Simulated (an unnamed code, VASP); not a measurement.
## One calculation of Al, two programs

```
CELL_PARAMETERS angstrom
0.00000 2.44133 5.15504
1.39397 0.00000 5.15504
1.39397 2.44133 0.00000
ATOMIC_POSITIONS crystal
Al 0.86782 0.86782 0.13218
Al 0.13218 0.13218 0.86782
```

Alike in both runs: functional PBEsol; k mesh 22 × 22 × 22; occupations gaussian, width 0.1 eV; no spin polarisation.

The unnamed code relaxed the structure, and its values are those at the end. VASP's run is a single point on that final structure, the one shown.

|  | VASP | unnamed code |
| --- | --- | --- |
| version | VASP 6.6.1 | unnamed code |
| potentials or method | VASP PAW PBE potentials, release 64 (Al) | scalar-relativistic, plane waves, PAW |
| plane-wave cutoff (eV) | 500 | 420 |
| valence electrons in the cell | 6 | 6 |

```csv
,VASP,unnamed code,unnamed code less VASP
gap on the k mesh at the Fermi level (eV),none,none,-
pressure (GPa),0.1,0.0,-0.07
```

VASP's potentials were made for PBE, not for PBEsol. A gap of «none» marks a metal or a gap that the smearing closes. With one functional, cell and mesh, what is left measures potentials, basis and numerics.
